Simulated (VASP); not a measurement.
# Cr (Fm-3m) in VASP: notebook

Cr is run at these levels: PBE; tasks: single point, relaxation of cell and atoms.

Program: VASP 6.6.1. These are calculated values, not measurements. Logs are shortened: lines on timing, memory, paths and dates and some standing lists are left out, and cuts for length are marked.

## (1) The cell of the first run

It takes space group Fm-3m (No. 225, cubic). The conventional cell has a = 3.693 Å, b = 3.693 Å, c = 3.693 Å, α = 90.00°, β = 90.00°, γ = 90.00°. Cr (site symmetry m-3m) has 12 Cr at 2.61 Å within 3.4 Å.

## (2) Single point, PBE (volume scaled by 1.06)

INCAR

```
SYSTEM = Cr
  PREC = Accurate
  ENCUT = 520
  EDIFF = 1E-6
  ISMEAR = 0
  SIGMA = 0.1
  LREAL = .FALSE.
  LASPH = .TRUE.
  NELM = 100
  ALGO = Normal
  ISIF = 2
  LWAVE = .FALSE.
  LCHARG = .FALSE.
  GGA = PE
  NBANDS = 12
```

KPOINTS

```
regular mesh
0
G
  20 20 20
  0 0 0
```

POSCAR

```
Cr
1.0
    0.0000000000      1.8463568987      1.8463568987
    1.8463568987      0.0000000000      1.8463568987
    1.8463568987      1.8463568987      0.0000000000
Cr
1
Direct
    0.0000000000      0.0000000000      0.0000000000
```

Potentials or basis: VASP PAW PBE potentials, release 64 (Cr_pv).

The run is started by

```sh
$ cat potpaw_PBE.64/Cr_pv/POTCAR > POTCAR
$ mpirun -np 1 vasp_std > vasp.out
```

OUTCAR:

```text
SYSTEM = Cr
   PREC = Accurate
   ENCUT = 520
   EDIFF = 1E-6
   ISMEAR = 0
   LREAL = .FALSE.
   LASPH = .TRUE.
   NELM = 100
   ISIF = 2
   GGA = PE

 ion  position               nearest neighbor table
   1  0.000  0.000  0.000-

  LATTYP: Found a face centered cubic cell.
 ALAT       =     3.6927137974

  Lattice vectors:

 A1 = (   0.0000000000,   1.8463568987,   1.8463568987)
 A2 = (   1.8463568987,   0.0000000000,   1.8463568987)
 A3 = (   1.8463568987,   1.8463568987,   0.0000000000)

Analysis of symmetry for initial positions (statically):
=====================================================================
 Subroutine PRICEL returns:
 Original cell was already a primitive cell.

 Routine SETGRP: Setting up the symmetry group for a
 face centered cubic supercell.

 Subroutine GETGRP returns: Found 48 space group operations
 (whereof 48 operations were pure point group operations)
 out of a pool of 48 trial point group operations.

The static configuration has the point symmetry O_h .

Analysis of symmetry for dynamics (positions and initial velocities):
=====================================================================
 Subroutine PRICEL returns:
 Original cell was already a primitive cell.

 Routine SETGRP: Setting up the symmetry group for a
 face centered cubic supercell.

 Subroutine GETGRP returns: Found 48 space group operations
 (whereof 48 operations were pure point group operations)
 out of a pool of 48 trial point group operations.

The dynamic configuration has the point symmetry O_h .

 Subroutine INISYM returns: Found 48 space group operations
 (whereof 48 operations are pure point group operations),
 and found     1 'primitive' translations

----------------------------------------------------------------------------------------

                                     Primitive cell

  volume of cell :      12.5886

  direct lattice vectors                    reciprocal lattice vectors
     0.000000000  1.846356899  1.846356899    -0.270803549  0.270803549  0.270803549
     1.846356899  0.000000000  1.846356899     0.270803549 -0.270803549  0.270803549
     1.846356899  1.846356899  0.000000000     0.270803549  0.270803549 -0.270803549

  length of vectors
     2.611142967  2.611142967  2.611142967     0.469045505  0.469045505  0.469045505

  position of ions in fractional coordinates (direct lattice)
     0.000000000  0.000000000  0.000000000

  ion indices of the primitive-cell ions
   primitive index   ion index
                 1           1

----------------------------------------------------------------------------------------

 KPOINTS: regular mesh

Automatic generation of k-mesh.
 Grid dimensions read from file:
 generate k-points for:   20   20   20

 Generating k-lattice:

  Cartesian coordinates                     Fractional coordinates (reciprocal lattice)
    -0.013540177  0.013540177  0.013540177     0.050000000  0.000000000  0.000000000
     0.013540177 -0.013540177  0.013540177     0.000000000  0.050000000  0.000000000
     0.013540177  0.013540177 -0.013540177     0.000000000  0.000000000  0.050000000

  Length of vectors
     0.023452275  0.023452275  0.023452275

  Shift w.r.t. Gamma in fractional coordinates (k-lattice)
     0.000000000  0.000000000  0.000000000

 Subroutine IBZKPT returns following result:
 ===========================================

 Found    256 irreducible k-points:

 Following reciprocal coordinates:
            Coordinates               Weight
  0.000000  0.000000  0.000000      1.000000
  0.050000  0.000000  0.000000      8.000000
  0.100000  0.000000  0.000000      8.000000
  0.150000  0.000000  0.000000      8.000000
  0.200000  0.000000  0.000000      8.000000
  0.250000  0.000000  0.000000      8.000000
[... 16 lines left out ...]
 -0.400000  0.050000  0.000000     24.000000
 -0.350000  0.050000  0.000000     24.000000
 [... further k-points ...]
   k-points           NKPTS =    256   k-points in BZ     NKDIM =    256   number of bands    NBANDS=     12
   number of dos      NEDOS =    301   number of ions     NIONS =      1
   total plane-waves  NPLWV =   8000
   dimension x,y,z NGX =    20 NGY =   20 NGZ =   20
   dimension x,y,z NGXF=    40 NGYF=   40 NGZF=   40
   ions per type =               1
   NGX,Y,Z   is equivalent  to a cutoff of  12.73, 12.73, 12.73 a.u.
   NGXF,Y,Z  is equivalent  to a cutoff of  25.47, 25.47, 25.47 a.u.
 SYSTEM =  Cr
   PREC   = accura    normal or accurate (medium, high low for compatibility)
   ISTART =      0    job   : 0-new  1-cont  2-samecut
   ICHARG =      2    charge: 1-file 2-atom 10-const
   ISPIN  =      1    spin polarized calculation?
   LNONCOLLINEAR =      F non collinear calculations
   LSORBIT =      F    spin-orbit coupling
   LASPH  =      T    aspherical Exc in radial PAW
   ENCUT  =  520.0 eV  38.22 Ry    6.18 a.u.   4.85  4.85  4.85*2*pi/ulx,y,z
   NELM   =    100;   NELMIN=  2; NELMDL= -5     # of ELM steps
   EDIFF  = 0.1E-05   stopping-criterion for ELM
   LREAL  =      F    real-space projection
   EDIFFG = 0.1E-04   stopping-criterion for IOM
   NSW    =      0    number of steps for IOM
   IBRION =     -1    ionic relax: 0-MD 1-quasi-New 2-CG
   NFREE  =      0    steps in history (QN), initial steepest desc. (CG)
   ISIF   =      2    stress and relaxation
   ISYM   =      2    0-nonsym 1-usesym 2-fastsym
   POTIM  = 0.5000    time-step for ionic-motion
   TEBEG  =    0.0;   TEEND  =   0.0 temperature during run
   PSTRESS=    0.0 pullay stress
   NELECT =      12.0000    total number of electrons
   NUPDOWN=      -1.0000    fix difference up-down
   EMIN   =  10.00;   EMAX   =-10.00  energy-range for DOS
   EFERMI =   0.00;   METHOD = LEGACY
   ISMEAR =     0;   SIGMA  =   0.10  broadening in eV -4-tet -1-fermi 0-gaus
   EFERMI_NEDOS =   21; number of points for ismear=-14 and -15
   IALGO  =     38    algorithm
   IMIX   =      4    mixing-type and parameters
     AMIX     =   0.40;   BMIX     =  1.00
     AMIX_MAG =   1.60;   BMIX_MAG =  1.00
  volume/ion in A,a.u.               =      12.59        84.95
  Fermi-wavevector in a.u.,A,eV,Ry     =   1.611176  3.044681 35.319193  2.595887
  Thomas-Fermi vector in A             =   2.706608
   LORBIT       =      0    0 simple, 1 ext, 2 COOP (PROOUT), +10 PAW based schemes
   GGA     = PE    functional components
   LHFCALC =     F    Hartree Fock is set to
   AEXX    =    0.0000 exact exchange contribution
   IVDW    =     0    specifies the selected vdW correction
   LEPSILON=     F    determine dielectric tensor
   LRPA    =     F    only Hartree local field effects (RPA)
 non-spin polarized calculation
 Gauss-broadening in eV      SIGMA  =   0.10
  energy-cutoff  :      520.00
  volume of cell :       12.59
 maximum number of plane-waves:       347
   NGX =  9   NGY =  9   NGZ =  9

 number of electron      11.9999989 magnetization

 Free energy of the ion-electron system (eV)
  ---------------------------------------------------
  ext. energy  EPLUGINS =         0.00000000
  ---------------------------------------------------
  free energy    TOTEN  =        -9.09754857 eV

  energy without entropy =       -9.08746772  energy(sigma->0) =       -9.09250815

 E-fermi :   9.5570     XC(G=0): -13.1682

 val. band max:        9.5555163794   @ k =   0.2000   0.1000   0.0000
 cond. band min:       9.5584549561   @ k =   0.5000   0.1500   0.0000
 fundamental gap:      0.0029385767
 Fermi energy:         9.5569548591

 k-point     1 :       0.0000    0.0000    0.0000
  band No.  band energies     occupation
      1     -32.9061      2.00000
      2     -32.9061      2.00000
      3     -32.9061      2.00000
      4       2.2611      2.00000
      5       9.1748      2.00000
      6       9.1748      2.00000
      7       9.1748      2.00000
      8      10.7903      0.00000
      9      10.7903      0.00000
     10      17.0220      0.00000
     11      28.9897      0.00000
     12      34.2418      0.00000

 k-point     2 :       0.0500    0.0000    0.0000
  band No.  band energies     occupation
      1     -32.9237      2.00000
      2     -32.9083      2.00000
      3     -32.9083      2.00000
      4       2.3578      2.00000
      5       9.1301      2.00000
      6       9.2064      2.00000
      7       9.2064      2.00000
      8      10.7728      0.00000
      9      10.7728      0.00000
     10      17.0220      0.00000
     11      29.0100      0.00000
     12      33.3092      0.00000

 k-point     3 :       0.1000    0.0000    0.0000
  band No.  band energies     occupation
      1     -32.9746      2.00000
      2     -32.9149      2.00000
      3     -32.9149      2.00000
      4       2.6423      2.00000
      5       9.0065      2.00000
      6       9.2909      1.99983
      7       9.2909      1.99983
      8      10.7316      0.00000
      9      10.7316      0.00000
     10      17.0219      0.00000
     11      28.9437      0.00000
     12      31.6583      0.00000
[... 286 lines left out ...]
 k-point    23 :      -0.4000    0.0500    0.0000
  band No.  band energies     occupation
      1     -33.5512      2.00000
      2     -33.0076      2.00000
      3     -32.9892      2.00000
      4       5.8701      2.00000
      5       9.0552      2.00000
      6       9.1716      2.00000
      7       9.5352      1.24197
      8      11.6271      0.00000
      9      12.0386      0.00000
     10      17.0157      0.00000
     11      19.3555      0.00000
     12      28.1060      0.00000

 k-point    24 :      -0.3500    0.0500    0.0000
  band No.  band energies     occupation
      1     -33.4859      2.00000
      2     -33.0007      2.00000
      3     -32.9779      2.00000
      4       5.6656      2.00000
      5       8.9703      2.00000
      6       9.1867      2.00000
      7       9.2577      1.99998
      8      11.3596      0.00000
      9      11.7880      0.00000
     10      17.0187      0.00000
     11      20.7475      0.00000
     12      28.4247      0.00000

 [... further k-points ...]
[... 5 lines left out ...]
  --------------------------------------------------------------------------------------
  -------------------------------------------------------------------------------------
  Total       -0.9904883     -0.9904883     -0.9904883      0.0000000      0.0000000      0.0000000
  in kB     -126.0616406   -126.0616406   -126.0616406      0.0000000      0.0000000      0.0000000
  external PRESSURE =    -126.0616406 kB  Pullay stress =       0.0000000 kB

 VOLUME and BASIS-vectors are now :
 -----------------------------------------------------------------------------
  energy-cutoff  :      520.00
  volume of cell :       12.59
      direct lattice vectors                 reciprocal lattice vectors
     0.000000000  1.846356899  1.846356899    -0.270803549  0.270803549  0.270803549
     1.846356899  0.000000000  1.846356899     0.270803549 -0.270803549  0.270803549
     1.846356899  1.846356899  0.000000000     0.270803549  0.270803549 -0.270803549

 POSITION                                       TOTAL-FORCE (eV/Angst)
 -----------------------------------------------------------------------------------
      0.00000      0.00000      0.00000         0.000000      0.000000      0.000000
 -----------------------------------------------------------------------------------
    total drift:                               -0.000000     -0.000000      0.000000

  FREE ENERGIE OF THE ION-ELECTRON SYSTEM (eV)
  ---------------------------------------------------
  free  energy   TOTEN  =        -9.0975485723 eV

  energy  without entropy=       -9.0874677211  energy(sigma->0) =       -9.09250815
```

Run time: 32 s. Hardware: 1 thread of Intel Xeon 8259CL, shared host; peak memory 0.15 GiB.

Results:

```
Free energy            : -9.0975 eV
Pressure               : -12.6 GPa
Band gap on the k mesh : zero (band 6 reaches 11.86 eV, above the bottom of band 7 at 9.17 eV)
```

Levels at points of the mesh, in eV from the Fermi level:
| k point | band 3 | band 4 | band 5 | band 6 | band 7 | band 8 | band 9 | band 10 |
| --- | --- | --- | --- | --- | --- | --- | --- | --- |
| (0.00, 0.00, 0.00) | -42.46 | -7.30 | -0.38 | -0.38 | -0.38 | 1.23 | 1.23 | 7.47 |
| (0.50, 0.00, 0.00) | -42.55 | -3.67 | -0.49 | -0.49 | 0.72 | 2.33 | 2.33 | 7.45 |
| (0.50, 0.50, 0.00) | -42.71 | -3.79 | -3.00 | 2.31 | 2.62 | 2.62 | 3.45 | 7.46 |

Caveat: the cell differs from its parent crystal (volume scaled by 1.06); the run has no spin polarisation. Spin polarisation is off, so any magnetic state and its effect on volume and gap are missing.

## (3) Single point, PBE (volume scaled by 1.10)

INCAR

```
PREC = Accurate
ENCUT = 520
EDIFF = 1E-6
ISMEAR = 0
SIGMA = 0.1
LREAL = F
LASPH = T
NELM = 100
ALGO = Normal
ISIF = 2
LWAVE = F
LCHARG = T
GGA = PE
LELF = T
LVHAR = T
NBANDS = 12
```

KPOINTS

```
Automatic mesh
0
Gamma
  20 20 20
```

POSCAR

```
Cr
1.0
    0.0000000000      1.8692953548      1.8692953548
    1.8692953548      0.0000000000      1.8692953548
    1.8692953548      1.8692953548      0.0000000000
Cr
1
Direct
    0.0000000000      0.0000000000      0.0000000000
```

Potentials or basis: VASP PAW PBE potentials, release 64 (Cr_pv).

The run is started by

```sh
$ cat potpaw_PBE.64/Cr_pv/POTCAR > POTCAR
$ mpirun -np 1 vasp_std > vasp.out
```

Wall time 31 s (1 thread of Intel Xeon 8259CL, shared host); peak memory 0.15 GiB.

Results (log left out):

```yaml
Free_energy: -9.0509 eV
Pressure: -18.8 GPa
Band_gap_on_the_k_mesh: zero (band 6 reaches 11.27 eV, above the bottom of band 7 at 8.73 eV)
```

Levels at points of the mesh, in eV from the Fermi level:
```
           k point  band 4  band 5  band 6  band 7  band 8  band 9
(0.00, 0.00, 0.00)   -7.16   -0.36   -0.36   -0.36    1.17    1.17
(0.50, 0.00, 0.00)   -3.53   -0.46   -0.46    0.66    2.21    2.21
(0.50, 0.50, 0.00)   -3.61   -2.85    2.19    2.48    2.48    3.30
```

Caveat: the cell differs from its parent crystal (volume scaled by 1.10); the run has no spin polarisation. Spin polarisation is off, so any magnetic state and its effect on volume and gap are missing.

## (4) Relaxation of cell and atoms, PBE

This run uses another cell than the first one, of 11.66 Å³/atom, 0.927 times its volume.

INCAR

```
SYSTEM = Cr
ALGO = Normal
EDIFF = 1E-6
EDIFFG = -0.005
ENCUT = 600
GGA = PE
IBRION = 2
ISIF = 3
ISMEAR = 0
LASPH = .True.
LCHARG = .False.
LREAL = .False.
LWAVE = .False.
NELM = 60
NSW = 100
PREC = Accurate
SIGMA = 0.1
```

KPOINTS

```
k-points
0
Gamma
  20 20 20
  0 0 0
```

POSCAR

```
Cr
1.0
    0.0000000000      1.8000000000      1.8000000000
    1.8000000000      0.0000000000      1.8000000000
    1.8000000000      1.8000000000      0.0000000000
Cr
1
Direct
    0.0000000000      0.0000000000      0.0000000000
```

The run is started by

```sh
$ cat potpaw_PBE.64/Cr_pv/POTCAR > POTCAR
$ mpirun -np 1 vasp_std > vasp.out
```

Wall time 73 s (1 thread of Intel Xeon 8259CL, shared host); peak memory 0.16 GiB.

Results (log left out):

- Free energy: -9.1273 eV
- Relaxed volume: 11.86 Å³/atom
- Relaxed cell: a = 2.559 Å, b = 2.559 Å, c = 2.559 Å, α = 60.00°, β = 60.00°, γ = 60.00°
- Space group after relaxing (to 0.05 Å): Fm-3m (No. 225)
- Energy gained by relaxing: 2.3 meV/atom
- Ionic steps: 3
- Pressure after relaxing: 0.0 GPa
- Band gap on the k mesh: zero (band 6 reaches 12.87 eV, above the bottom of band 7 at 9.93 eV)

Step by step:
| step | energy change (eV) | largest force (eV/Å) | pressure (GPa) | volume (Å³) |
| --- | --- | --- | --- | --- |
| 1 | 0.0000 | 0.0000 | 3.99 | 11.66 |
| 2 | 0.0034 | 0.0000 | -5.77 | 12.16 |
| 3 | -0.0023 | 0.0000 | -0.02 | 11.86 |

Final structure:
```cif
data_structure
_symmetry_space_group_name_H-M 'P 1'
_symmetry_Int_Tables_number 1
_cell_length_a 2.5594
_cell_length_b 2.5594
_cell_length_c 2.5594
_cell_angle_alpha 60.000
_cell_angle_beta 60.000
_cell_angle_gamma 60.000
_cell_volume 11.86
loop_
_atom_site_label
_atom_site_type_symbol
_atom_site_fract_x
_atom_site_fract_y
_atom_site_fract_z
_atom_site_occupancy
Cr1 Cr 0.00000 0.00000 0.00000 1
```

Levels at points of the mesh, in eV from the Fermi level:
```csv
k point,band 4,band 5,band 6,band 7,band 8,band 9
"(0.00, 0.00, 0.00)",-7.50,-0.42,-0.42,-0.42,1.34,1.34
"(0.50, 0.00, 0.00)",-3.90,-0.54,-0.54,0.84,2.54,2.54
"(0.50, 0.50, 0.00)",-4.11,-3.27,2.51,2.85,2.85,3.72
```

Caveat: the run has no spin polarisation. PBE usually gives volumes a little too large and moduli too small.

## (5) The runs side by side

| task | cell | cutoff (eV) | gap on the mesh (eV) | pressure (GPa) |
| --- | --- | --- | --- | --- |
| single point | a = 2.611 Å, angles 60.0°, 1 atom | 520 | none | -12.6 |
| single point | a = 2.644 Å, angles 60.0°, 1 atom | 520 | none | -18.8 |
| relaxation of cell and atoms | relaxed from a = 2.546 Å, angles 60.0°, 1 atom | 600 | none | 0.0 |

Alike in all rows: level PBE; potentials or basis VASP PAW PBE potentials, release 64 (Cr_pv); no spin polarisation; k mesh 20 × 20 × 20; smearing gaussian 0.1 eV.

Caveats: the run has no spin polarisation.

Absolute energies hang on the potentials; compare differences alone.
